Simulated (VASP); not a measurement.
# WS2 (P6_3/mmc) in VASP: further runs

Runs on WS2. Level: PBEsol. Tasks: single point.

Program: VASP 6.6.1. These are calculated values, not measurements. Logs are shortened: lines on timing, memory, paths and dates and some standing lists are left out, and cuts for length are marked.

## (1) The cell of the first run

Symmetry: P6_3/mmc, No. 194, hexagonal system. The conventional cell has a = 3.174 Å, b = 3.174 Å, c = 12.808 Å, α = 90.00°, β = 90.00°, γ = 120.00°. W (site symmetry -6m2) has 6 S at 2.48 Å and 6 W at 3.17 Å within 3.3 Å. S (site symmetry 3m) has 3 W at 2.48 Å and 7 S at 3.17 to 3.33 Å within 3.4 Å.

## (2) Single point, PBEsol (atoms shifted along a free coordinate)

INCAR

```
SYSTEM = WS2
  PREC = Accurate
  ENCUT = 520
  EDIFF = 1E-6
  ISMEAR = 0
  SIGMA = 0.05
  LREAL = .FALSE.
  LASPH = .TRUE.
  NELM = 60
  ALGO = Normal
  ISIF = 2
  LWAVE = .FALSE.
  LCHARG = .TRUE.
  GGA = PS
  LELF = .TRUE.
  LVHAR = .TRUE.
  NBANDS = 35
```

KPOINTS

```
regular mesh
0
G
  12 12 2
  0 0 0
```

POSCAR

```
WS2
1.0
    3.1739402409      0.0000000000      0.0000000000
   -1.5869701204      2.7487128787      0.0000000000
    0.0000000000      0.0000000000     12.8084356442
W S
2 4
Direct
    0.3333333333      0.6666666667      0.2500000000
    0.6666666667      0.3333333333      0.7500000000
    0.3333333333      0.6666666667      0.6199879487
    0.6666666667      0.3333333333      0.1199879487
    0.3333333333      0.6666666667      0.8800120513
    0.6666666667      0.3333333333      0.3800120513
```

Potentials or basis: VASP PAW PBE potentials, release 64 (W_sv, S).

On the command line:

```
cat potpaw_PBE.64/W_sv/POTCAR potpaw_PBE.64/S/POTCAR > POTCAR
mpirun -np 1 vasp_std > vasp.out
```

OUTCAR:

```text
SYSTEM = WS2
   PREC = Accurate
   ENCUT = 520
   EDIFF = 1E-6
   ISMEAR = 0
   LREAL = .FALSE.
   LASPH = .TRUE.
   NELM = 60
   ISIF = 2
   GGA = PS

 ion  position               nearest neighbor table
   1  0.333  0.667  0.250-   4 2.48   6 2.48   4 2.48   6 2.48   4 2.48   6 2.48
   2  0.667  0.333  0.750-   3 2.48   5 2.48   3 2.48   5 2.48   3 2.48   5 2.48
   3  0.333  0.667  0.620-   2 2.48   2 2.48   2 2.48
   4  0.667  0.333  0.120-   1 2.48   1 2.48   1 2.48
   5  0.333  0.667  0.880-   2 2.48   2 2.48   2 2.48
   6  0.667  0.333  0.380-   1 2.48   1 2.48   1 2.48

  LATTYP: Found a hexagonal cell.
 ALAT       =     3.1739402409
 C/A-ratio  =     4.0354999376

  Lattice vectors:

 A1 = (   3.1739402409,   0.0000000000,   0.0000000000)
 A2 = (  -1.5869701204,   2.7487128787,   0.0000000000)
 A3 = (   0.0000000000,   0.0000000000,  12.8084356442)

Analysis of symmetry for initial positions (statically):
=====================================================================
 Subroutine PRICEL returns:
 Original cell was already a primitive cell.

 Routine SETGRP: Setting up the symmetry group for a
 hexagonal supercell.

 Subroutine GETGRP returns: Found 24 space group operations
 (whereof 12 operations were pure point group operations)
 out of a pool of 24 trial point group operations.

The static configuration has the point symmetry D_3d.
 The point group associated with its full space group is D_6h.

Analysis of symmetry for dynamics (positions and initial velocities):
=====================================================================
 Subroutine PRICEL returns:
 Original cell was already a primitive cell.

 Routine SETGRP: Setting up the symmetry group for a
 hexagonal supercell.

 Subroutine GETGRP returns: Found 24 space group operations
 (whereof 12 operations were pure point group operations)
 out of a pool of 24 trial point group operations.

The dynamic configuration has the point symmetry D_3d.
 The point group associated with its full space group is D_6h.

 Subroutine INISYM returns: Found 24 space group operations
 (whereof 12 operations are pure point group operations),
 and found     1 'primitive' translations

----------------------------------------------------------------------------------------

                                     Primitive cell

[... 94 lines left out ...]
   LSORBIT =      F    spin-orbit coupling
   LASPH  =      T    aspherical Exc in radial PAW
   ENCUT  =  520.0 eV  38.22 Ry    6.18 a.u.   5.90  5.90 23.82*2*pi/ulx,y,z
   NELM   =     60;   NELMIN=  2; NELMDL= -5     # of ELM steps
   EDIFF  = 0.1E-05   stopping-criterion for ELM
   LREAL  =      F    real-space projection
   EDIFFG = 0.1E-04   stopping-criterion for IOM
   NSW    =      0    number of steps for IOM
   IBRION =     -1    ionic relax: 0-MD 1-quasi-New 2-CG
   NFREE  =      0    steps in history (QN), initial steepest desc. (CG)
   ISIF   =      2    stress and relaxation
   ISYM   =      2    0-nonsym 1-usesym 2-fastsym
   POTIM  = 0.5000    time-step for ionic-motion
   TEBEG  =    0.0;   TEEND  =   0.0 temperature during run
   PSTRESS=    0.0 pullay stress
   NELECT =      52.0000    total number of electrons
   NUPDOWN=      -1.0000    fix difference up-down
   EMIN   =  10.00;   EMAX   =-10.00  energy-range for DOS
   EFERMI =   0.00;   METHOD = LEGACY
   ISMEAR =     0;   SIGMA  =   0.05  broadening in eV -4-tet -1-fermi 0-gaus
   EFERMI_NEDOS =   21; number of points for ismear=-14 and -15
   IALGO  =     38    algorithm
   IMIX   =      4    mixing-type and parameters
     AMIX     =   0.40;   BMIX     =  1.00
     AMIX_MAG =   1.60;   BMIX_MAG =  1.00
  volume/ion in A,a.u.               =      18.62       125.68
  Fermi-wavevector in a.u.,A,eV,Ry     =   1.268629  2.397361 21.897473  1.609419
  Thomas-Fermi vector in A             =   2.401713
   LORBIT       =      0    0 simple, 1 ext, 2 COOP (PROOUT), +10 PAW based schemes
   GGA     = PS    functional components
   LHFCALC =     F    Hartree Fock is set to
   AEXX    =    0.0000 exact exchange contribution
   IVDW    =     0    specifies the selected vdW correction
   LEPSILON=     F    determine dielectric tensor
   LRPA    =     F    only Hartree local field effects (RPA)
 non-spin polarized calculation
 Gauss-broadening in eV      SIGMA  =   0.05
  energy-cutoff  :      520.00
  volume of cell :      111.74
 maximum number of plane-waves:      3038
 NGX is ok and might be reduce to    24

 number of electron      51.9999995 magnetization

 Free energy of the ion-electron system (eV)
  ---------------------------------------------------
  ext. energy  EPLUGINS =         0.00000000
  ---------------------------------------------------
  free energy    TOTEN  =       -50.12217324 eV

  energy without entropy =      -50.12217324  energy(sigma->0) =      -50.12217324

 E-fermi :   6.7144     XC(G=0): -10.9217

 val. band max:        6.4125880858   @ k =   0.0000   0.0000   0.0000
 cond. band min:       7.4671137936   @ k =   0.1667   0.1667   0.0000
 fundamental gap:      1.0545257078
 Fermi energy:         6.7144074619

 k-point     1 :       0.0000    0.0000    0.0000
  band No.  band energies     occupation
      1     -67.8962      2.00000
      2     -67.8961      2.00000
      3     -32.1060      2.00000
      4     -32.1059      2.00000
      5     -31.9194      2.00000
      6     -31.9193      2.00000
[... 901 lines left out ...]
     34      10.2930      0.00000
     35      12.3424      0.00000

 [... further k-points ...]
[... 5 lines left out ...]
  --------------------------------------------------------------------------------------
  -------------------------------------------------------------------------------------
  Total       -5.7973391     -5.7973391    -12.3847800     -0.0000000     -0.0000000      0.0000000
  in kB      -83.1218260    -83.1218260   -177.5720728     -0.0000000     -0.0000000      0.0000000
  external PRESSURE =    -114.6052416 kB  Pullay stress =       0.0000000 kB

 VOLUME and BASIS-vectors are now :
 -----------------------------------------------------------------------------
  energy-cutoff  :      520.00
  volume of cell :      111.74
      direct lattice vectors                 reciprocal lattice vectors
     3.173940241  0.000000000  0.000000000     0.315065793  0.181903321  0.000000000
    -1.586970120  2.748712879  0.000000000     0.000000000  0.363806641  0.000000000
     0.000000000  0.000000000 12.808435644     0.000000000  0.000000000  0.078073547

 POSITION                                       TOTAL-FORCE (eV/Angst)
 -----------------------------------------------------------------------------------
     -0.00000      1.83248      3.20211         0.000000      0.000000      0.000000
      1.58697      0.91624      9.60633        -0.000000     -0.000000      0.000000
     -0.00000      1.83248      7.94108         0.000000     -0.000000      1.869350
      1.58697      0.91624      1.53686        -0.000000      0.000000      1.869350
     -0.00000      1.83248     11.27158         0.000000      0.000000     -1.869350
      1.58697      0.91624      4.86736        -0.000000      0.000000     -1.869350
 -----------------------------------------------------------------------------------
    total drift:                                0.000000     -0.000000      0.000000

  FREE ENERGIE OF THE ION-ELECTRON SYSTEM (eV)
  ---------------------------------------------------
  free  energy   TOTEN  =       -50.1221732364 eV

  energy  without entropy=      -50.1221732364  energy(sigma->0) =      -50.12217324
```

OSZICAR:

```text
N       E                     dE             d eps       ncg     rms          rms(c)
DAV:   1     0.502462667617E+03    0.50246E+03   -0.28259E+04  2924   0.147E+03
DAV:   2    -0.204124412124E+02   -0.52288E+03   -0.50470E+03  3111   0.402E+02
DAV:   3    -0.521797742201E+02   -0.31767E+02   -0.31216E+02  3316   0.949E+01
DAV:   4    -0.529564953879E+02   -0.77672E+00   -0.77338E+00  3258   0.154E+01
DAV:   5    -0.529723188392E+02   -0.15823E-01   -0.15816E-01  3217   0.233E+00    0.337E+01
DAV:   6    -0.506736766498E+02    0.22986E+01   -0.87983E+00  3076   0.198E+01    0.142E+01
DAV:   7    -0.504033191752E+02    0.27036E+00   -0.41049E+00  2908   0.102E+01    0.637E+00
DAV:   8    -0.501224491539E+02    0.28087E+00   -0.60247E-01  2968   0.535E+00    0.212E+00
DAV:   9    -0.501262865740E+02   -0.38374E-02   -0.85268E-02  3136   0.144E+00    0.113E+00
DAV:  10    -0.501229009265E+02    0.33856E-02   -0.29596E-02  2954   0.118E+00    0.536E-01
DAV:  11    -0.501222663891E+02    0.63454E-03   -0.47291E-03  2906   0.457E-01    0.224E-01
DAV:  12    -0.501221673536E+02    0.99035E-04   -0.23818E-04  3174   0.902E-02    0.850E-02
DAV:  13    -0.501221725184E+02   -0.51648E-05   -0.74507E-05  3023   0.527E-02    0.254E-02
DAV:  14    -0.501221732364E+02   -0.71802E-06   -0.63805E-06  3137   0.139E-02
   1 F= -.50122173E+02 E0= -.50122173E+02  d E =-.146619E-19
```

stdout:

```text
POSCAR found type information on POSCAR W S
 POSCAR found :  2 types and       6 ions
 scaLAPACK will be used
 -----------------------------------------------------------------------------
|                                                                             |
|                                                                             |
|     You enforced a specific xc type in the INCAR file but a different       |
|     I HOPE YOU KNOW WHAT YOU ARE DOING!                                     |
|                                                                             |
 -----------------------------------------------------------------------------

 LDA part: xc-table for (Slater+PW92), standard interpolation
 POSCAR, INCAR and KPOINTS ok, starting setup
 FFT: planning ... GRIDC
 FFT: planning ... GRID_SOFT
 FFT: planning ... GRID
 WAVECAR not read
 entering main loop
```

Run time: 63 s. Hardware: 1 thread of Intel Xeon 6975P-C (Granite Rapids), shared host; peak memory 0.28 GiB.

Results:

```yaml
Free_energy: -50.1222 eV
Pressure: -11.5 GPa
Largest_force: 1.869 eV/Å
Band_gap_on_the_k_mesh: 1.05 eV (least direct gap 1.97 eV)
```

Forces on the atoms (eV/Å):
```
W    0.000  0.000  0.000
W    0.000  0.000  0.000
S    0.000  0.000  1.869
S    0.000  0.000  1.869
S    0.000  0.000 -1.869
S    0.000  0.000 -1.869
```

Levels at points of the mesh, in eV from the valence-band top:
```
           k point  band 24  band 25  band 26  band 27  band 28  band 29
(0.00, 0.00, 0.00)    -1.40    -1.10     0.00     2.46     2.46     2.60
(0.50, 0.00, 0.00)    -1.30    -1.17    -1.11     2.70     2.71     2.74
(0.00, 0.00, 0.50)    -1.42    -0.29    -0.29     2.52     2.52     2.52
(0.50, 0.00, 0.50)    -1.22    -1.21    -1.21     2.72     2.72     2.93
```

Caveat: the cell differs from its parent crystal (atoms shifted along a free coordinate); the stress differs along the axes, from -18 to -8 GPa; the PAW data sets were made with another functional, which shifts forces and pressure a little; spin-orbit coupling is left out, which moves the levels of the heavy elements; this functional lacks dispersion, which binds layers or chains, so the pressure and a relaxed spacing across them are unreliable. A k mesh can miss the band edges.

## (3) Single point, PBEsol (atoms shifted along a free coordinate)

INCAR

```
SYSTEM = WS2
PREC = Accurate
ENCUT = 520
EDIFF = 1E-7
ISMEAR = 0
SIGMA = 0.05
LREAL = .FALSE.
LASPH = .TRUE.
NELM = 80
ALGO = Normal
ISIF = 2
LWAVE = .FALSE.
LCHARG = .TRUE.
GGA = PS
LELF = .TRUE.
LVHAR = .TRUE.
NBANDS = 35
```

KPOINTS is that of step 2.

POSCAR

```
WS2
1.0
    3.1739402409      0.0000000000      0.0000000000
   -1.5869701204      2.7487128787      0.0000000000
    0.0000000000      0.0000000000     12.8084356442
W S
2 4
Direct
    0.3333333333      0.6666666667      0.2500000000
    0.6666666667      0.3333333333      0.7500000000
    0.3333333333      0.6666666667      0.6068585060
    0.6666666667      0.3333333333      0.1068585060
    0.3333333333      0.6666666667      0.8931414940
    0.6666666667      0.3333333333      0.3931414940
```

Potentials or basis: VASP PAW PBE potentials, release 64 (W_sv, S).

On the command line:

```
cat potpaw_PBE.64/W_sv/POTCAR potpaw_PBE.64/S/POTCAR > POTCAR
mpirun -np 1 vasp_std > vasp.out
```

Wall time 75 s (1 thread of Intel Xeon 6975P-C (Granite Rapids), shared host); peak memory 0.29 GiB.

It converged, with:

```yaml
Free_energy: -48.1369 eV
Pressure: -22.0 GPa
Largest_force: 3.854 eV/Å
Band_gap_on_the_k_mesh: 0.51 eV (least direct gap 1.22 eV)
```

Forces on the atoms (eV/Å):
```
W    0.000  0.000  0.000
W    0.000  0.000  0.000
S    0.000  0.000  3.854
S    0.000  0.000  3.854
S    0.000  0.000 -3.854
S    0.000  0.000 -3.854
```

Stress tensor (GPa, compression positive):
```
-13.55   0.00   0.00
  0.00 -13.55   0.00
  0.00   0.00 -38.96
```

Levels at points of the mesh, in eV from the valence-band top:
```
           k point  band 22  band 23  band 24  band 25  band 26  band 27  band 28  band 29  band 30  band 31
(0.00, 0.00, 0.00)    -0.77    -0.77    -0.66    -0.66    -0.30     2.02     2.02     2.30     2.30     2.49
(0.50, 0.00, 0.00)    -2.37    -1.34    -1.20    -0.99    -0.54     2.20     2.56     2.83     2.87     2.90
(0.00, 0.00, 0.50)    -0.71    -0.71    -0.71    -0.52    -0.52     2.14     2.14     2.14     2.14     2.55
(0.50, 0.00, 0.50)    -2.48    -1.25    -1.25    -0.76    -0.76     2.54     2.54     2.84     2.84     3.08
```

Caveat: the cell differs from its parent crystal (atoms shifted along a free coordinate); the stress differs along the axes, from -39 to -14 GPa; the PAW data sets were made with another functional, which shifts forces and pressure a little; spin-orbit coupling is left out, which moves the levels of the heavy elements.

## (4) Single point, PBEsol (atoms shifted along a free coordinate)

INCAR

```
SYSTEM = WS2
  PREC = Accurate
  ENCUT = 520
  EDIFF = 1E-6
  ISMEAR = 0
  SIGMA = 0.05
  LREAL = .FALSE.
  LASPH = .TRUE.
  NELM = 80
  ALGO = Normal
  ISIF = 2
  LWAVE = .FALSE.
  LCHARG = .TRUE.
  GGA = PS
  LELF = .TRUE.
  LVHAR = .TRUE.
  NBANDS = 35
```

KPOINTS is that of step 3.

POSCAR

```
WS2
1.0
    3.1739402409      0.0000000000      0.0000000000
   -1.5869701204      2.7487128787      0.0000000000
    0.0000000000      0.0000000000     12.8084356442
W S
2 4
Direct
    0.3333333333      0.6666666667      0.2500000000
    0.6666666667      0.3333333333      0.7500000000
    0.3333333333      0.6666666667      0.6331095153
    0.6666666667      0.3333333333      0.1331095153
    0.3333333333      0.6666666667      0.8668904847
    0.6666666667      0.3333333333      0.3668904847
```

On the command line:

```
cat potpaw_PBE.64/W_sv/POTCAR potpaw_PBE.64/S/POTCAR > POTCAR
mpirun -np 1 vasp_std > vasp.out
```

It took 69 s on 1 thread of Intel Xeon 6975P-C (Granite Rapids), shared host; peak memory 0.29 GiB.

The run converged. Its results:

| Property | Result |
| --- | --- |
| Free energy | -50.3778 eV |
| Pressure | 5.1 GPa |
| Largest force | 1.346 eV/Å |
| Band gap on the k mesh | 0.81 eV (least direct gap 1.61 eV) |

Forces on the atoms (eV/Å):
```
W    0.000  0.000  0.000
W    0.000  0.000  0.000
S    0.000  0.000 -1.346
S    0.000  0.000 -1.346
S    0.000  0.000  1.346
S    0.000  0.000  1.346
```

Stress tensor (GPa, compression positive):
```
 1.99  0.00  0.00
 0.00  1.99  0.00
 0.00  0.00 11.22
```

Levels at points of the mesh, in eV from the valence-band top:
```csv
k point,band 24,band 25,band 26,band 27,band 28,band 29
"(0.00, 0.00, 0.00)",-1.79,-0.97,0.00,2.17,2.17,2.17
"(0.50, 0.00, 0.00)",-2.19,-1.78,-1.66,2.02,2.05,2.52
"(0.00, 0.00, 0.50)",-2.68,-0.31,-0.31,2.17,2.17,2.17
"(0.50, 0.00, 0.50)",-2.23,-1.72,-1.72,2.03,2.03,2.58
```

Caveat: the cell differs from its parent crystal (atoms shifted along a free coordinate); the stress differs along the axes, from 2 to 11 GPa; the PAW data sets were made with another functional, which shifts forces and pressure a little; spin-orbit coupling is left out, which moves the levels of the heavy elements; this functional lacks dispersion, which binds layers or chains, so the pressure and a relaxed spacing across them are unreliable. A k mesh can miss the band edges.

## (5) Single point, PBEsol

INCAR

```
SYSTEM = WS2
PREC = Accurate ; ENCUT = 520
EDIFF = 1E-6 ; ISMEAR = 0
SIGMA = 0.05 ; LREAL = .False.
LASPH = .True. ; NELM = 80
ALGO = Normal ; ISIF = 2
LWAVE = .False. ; LCHARG = .False.
GGA = PS ; NBANDS = 35
```

KPOINTS

```
regular mesh
0
Gamma
  12 12 2
  0 0 0
```

POSCAR

```
WS2
1.0
    3.1739402409      0.0000000000      0.0000000000
   -1.5869701204      2.7487128787      0.0000000000
    0.0000000000      0.0000000000     12.8084356442
W S
2 4
Direct
    0.3333333333      0.6666666667      0.2500000000
    0.6666666667      0.3333333333      0.7500000000
    0.3333333333      0.6666666667      0.6265487320
    0.6666666667      0.3333333333      0.1265487320
    0.3333333333      0.6666666667      0.8734512680
    0.6666666667      0.3333333333      0.3734512680
```

On the command line:

```
cat potpaw_PBE.64/W_sv/POTCAR potpaw_PBE.64/S/POTCAR > POTCAR
mpirun -np 1 vasp_std > vasp.out
```

Wall time 57 s (1 thread of Intel Xeon 6975P-C (Granite Rapids), shared host); peak memory 0.29 GiB.

It converged, with:

```yaml
Free_energy: -50.5195 eV
Pressure: -4.0 GPa
Largest_force: 0.440 eV/Å
Band_gap_on_the_k_mesh: 1.13 eV (least direct gap 1.81 eV)
```

Forces on the atoms (eV/Å):
```
W    0.000  0.000  0.000
W    0.000  0.000  0.000
S    0.000  0.000  0.440
S    0.000  0.000  0.440
S    0.000  0.000 -0.440
S    0.000  0.000 -0.440
```

Stress tensor (GPa, compression positive):
```
-3.89  0.00  0.00
 0.00 -3.89  0.00
 0.00  0.00 -4.16
```

Levels at points of the mesh, in eV from the valence-band top:
```
           k point  band 23  band 24  band 25  band 26  band 27  band 28  band 29  band 30
(0.00, 0.00, 0.00)    -2.01    -1.62    -1.03     0.00     2.42     2.42     2.42     2.42
(0.50, 0.00, 0.00)    -1.75    -1.62    -1.51    -1.39     2.40     2.43     2.70     2.94
(0.00, 0.00, 0.50)    -2.02    -2.02    -0.30    -0.30     2.42     2.42     2.42     2.42
(0.50, 0.00, 0.50)    -1.68    -1.68    -1.44    -1.44     2.42     2.42     2.83     2.83
```

Caveat: the cell stands under tension; the PAW data sets were made with another functional, which shifts forces and pressure a little; spin-orbit coupling is left out, which moves the levels of the heavy elements; this functional lacks dispersion, which binds layers or chains, so the pressure and a relaxed spacing across them are unreliable. A k mesh can miss the band edges.

[end of part 1 of 2]
